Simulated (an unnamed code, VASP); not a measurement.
# Zn4Te3O: VASP beside the unnamed code

```
Zn Te O
1.0
     3.03671   -3.05855    0.00000
     3.03671    3.05855    0.00000
    -0.10985    0.00000   11.24277
Zn Te O
4 3 1
Direct
  0.98979 0.37229 0.59973
  0.62771 0.01021 0.40027
  0.48462 0.03047 0.86241
  0.96953 0.51538 0.13759
  0.48767 0.52161 0.72210
  0.47839 0.51233 0.27790
  0.98689 0.01311 0.00000
  0.97254 0.02746 0.50000
```

Change from the starting cell: the structure that the rattled cell fell into.

Alike in both runs: task relaxation of cell and atoms; functional PBE; k mesh 6 × 6 × 4; occupations gaussian, width 0.02 eV; no spin polarisation.

|  | VASP | unnamed code |
| --- | --- | --- |
| version | VASP 6.6.1 | unnamed code |
| potentials or method | VASP PAW PBE potentials, release 64 (Zn, Te, O) | scalar-relativistic, plane waves, PAW |
| plane-wave cutoff (eV) | 600 | 420 |
| valence electrons in the cell | 72 | 102 |

```csv
,VASP,unnamed code,unnamed code less VASP
"gap on the k mesh at the Fermi level, each at its own relaxed structure (eV)",1.04,1.08,+0.047
relaxed volume (Å³/atom),25.90,26.04,+0.141
relaxed length of the cell vector where the two differ most in proportion (Å),4.287,4.295,+0.0081
```

VASP's potentials hold 72 valence electrons a cell and the unnamed code's 102, so a difference there can come from the potentials and not from the codes.

Spin-orbit coupling is off throughout.

How long it took:

- unnamed code: 154 s of wall time on 1 thread of an Intel Xeon 6975P-C (Granite Rapids), started by `dft run input.yaml --threads 1 --pin off --max-ram 2560MiB --backend cpu --events-out ev --progress --plain --runs-dir out`.

Each time is that of a single run on a host shared with other jobs, which can slow it. The unnamed code's time covers its whole relaxation, of 5 steps. The unnamed code was a development build.
